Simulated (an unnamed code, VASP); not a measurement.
InAs in VASP and in the unnamed code

POSCAR

```
InAs
1.0
    0.1313846182      3.0637914724      3.0637914724
    3.0637914724      0.1313846182      3.0637914724
    3.0637914724      3.0637914724      0.1313846182
In As
1 1
Direct
    0.0036973268      0.0036973268      0.0036973268
    0.2463026732      0.2463026732      0.2463026732
```

INCAR.step1

```
SYSTEM = InAs
ALGO = Normal
EDIFF = 1E-5
ENCUT = 560
GGA = PE
GGA_COMPAT = .FALSE.
ISMEAR = -1
LASPH = .TRUE.
LCHARG = .FALSE.
LREAL = .FALSE.
LWAVE = .TRUE.
NBANDS = 21
NELM = 120
PREC = Accurate
SIGMA = 0.02
```

INCAR.step2

```
SYSTEM = InAs
ALGO = Normal
EDIFF = 1E-6
ENCUT = 560
GGA_COMPAT = .FALSE.
ISIF = 2
ISMEAR = -1
ISTART = 1
LASPH = .TRUE.
LCHARG = .FALSE.
LMIXTAU = .TRUE.
LREAL = .FALSE.
LWAVE = .FALSE.
METAGGA = R2SCAN
NBANDS = 21
NELM = 120
PREC = Accurate
SIGMA = 0.02
```

File KPOINTS:

```
k-points
0
G
  8 8 8
  0 0 0
```

Input for the unnamed code:

```yaml
crystal:
  lattice:
    - [0.1313846182, 3.0637914724, 3.0637914724]
    - [3.0637914724, 0.1313846182, 3.0637914724]
    - [3.0637914724, 3.0637914724, 0.1313846182]
  atoms:
    - { symbol: In, position: [0.0036973268, 0.0036973268, 0.0036973268] }
    - { symbol: As, position: [0.2463026732, 0.2463026732, 0.2463026732] }
kpoints:
  mp_grid: { grid: [8, 8, 8] }
  band_path:
    path:
      - [0.0, 0.0, 0.0]
      - [-0.5, -0.5, 0.0]
      - [-0.375, -0.375, 0.25]
      - [-0.375, 0.0, 0.375]
      - [0.0, 0.0, 0.5]
      - [-0.5, -0.25, 0.25]
    npoints: 1
hamiltonian:
  xc: r2scan
scf:
  occupations: { method: fermi_dirac, width: 0.02 }
  n_extra_bands: 4
output:
  forces: true
  stress: true
  eigenvalues: true
```

Change from the starting cell: epitaxial_111 strain -4.0%.

Alike in both runs: task single point; functional r2SCAN; k mesh 8 × 8 × 8; occupations fermi-dirac, width 0.02 eV; no spin polarisation.

|  | VASP | unnamed code |
| --- | --- | --- |
| version | VASP 6.6.1 | unnamed code |
| potentials or method | VASP PAW PBE potentials, release 64 (In_d, As_d) | plane waves, PAW |
| plane-wave cutoff (eV) | 560 | 500 |
| valence electrons in the cell | 28 | 28 |

|  | VASP | unnamed code | unnamed code less VASP |
| --- | --- | --- | --- |
| pressure (GPa) | 3.7 | 3.7 | 0.00 |
| traceless stress, the component that is largest in VASP (GPa) | -1.85 | -1.84 | +0.010 |

VASP's potentials were made for PBE, not for r2SCAN. The functional is the same, so the differences come from potentials, cutoffs and numerics.
